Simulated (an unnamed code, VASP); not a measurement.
# Two plane-wave programs on CsCl

INCAR

```
SYSTEM = CsCl
PREC = Accurate
ENCUT = 500
EDIFF = 1E-6
ISMEAR = 0
SIGMA = 0.02
LREAL = .FALSE.
LASPH = .TRUE.
NELM = 120
ALGO = Normal
ISIF = 2
LWAVE = .FALSE.
LCHARG = .FALSE.
GGA = PS
NBANDS = 15
GGA_COMPAT = .FALSE.
```

Contents of KPOINTS:

```
Automatic mesh
0
G
  6 6 6
  0 0 0
```

File POSCAR:

```
CsCl
1.0
    0.0000000000      3.4705239852      3.4705239852
    3.4705239852      0.0000000000      3.4705239852
    3.4705239852      3.4705239852      0.0000000000
Cs Cl
1 1
Direct
    0.0000000000      0.0000000000      0.0000000000
    0.5000000000      0.5000000000      0.5000000000
```

Input for the unnamed code:

```yaml
crystal:
  lattice:
    - [0.0, 3.4705239852, 3.4705239852]
    - [3.4705239852, 0.0, 3.4705239852]
    - [3.4705239852, 3.4705239852, 0.0]
  atoms:
    - { symbol: Cs, position: [0.0, 0.0, 0.0] }
    - { symbol: Cl, position: [0.5, 0.5, 0.5] }
basis:
  ecutwfc: 420
kpoints:
  mp_grid: { grid: [6, 6, 6] }
hamiltonian:
  xc: pbesol
scf:
  occupations: { method: gaussian, width: 0.02 }
output:
  forces: true
  stress: true
  eigenvalues: true
```

Alike in both runs: task single point; functional PBEsol; k mesh 6 × 6 × 6; occupations gaussian, width 0.02 eV; no spin polarisation.

|  | VASP | unnamed code |
| --- | --- | --- |
| version | VASP 6.6.1 | unnamed code |
| potentials or method | VASP PAW PBE potentials, release 64 (Cs_sv, Cl), cutoff 500 eV | scalar-relativistic, plane waves, PAW |
| valence electrons in the cell | 16 | 16 |

The unnamed code gave:

- gap on the k mesh at the Fermi level (eV): 4.85
- least direct gap on the mesh (eV): 4.89
- pressure (GPa): -0.3

Task: Estimate VASP's values.

Result: gap on the k mesh at the Fermi level (eV): 4.85; least direct gap on the mesh (eV): 4.88; pressure (GPa): -0.2.

VASP's potentials were made for PBE, not for PBEsol.

Neither program's run includes spin-orbit coupling.

Time and hardware:

- unnamed code: 2.9 s of wall time on 1 thread (processor not recorded), started by `dft run input.yaml --threads 1 --pin off --max-ram 1331MiB --backend cpu --events-out ev --progress --plain --runs-dir out`.

Each time is that of a single run on a shared host, so it is rough. A time includes anything else that the run computed. The unnamed code was a development build. These times show the scale of the cost.
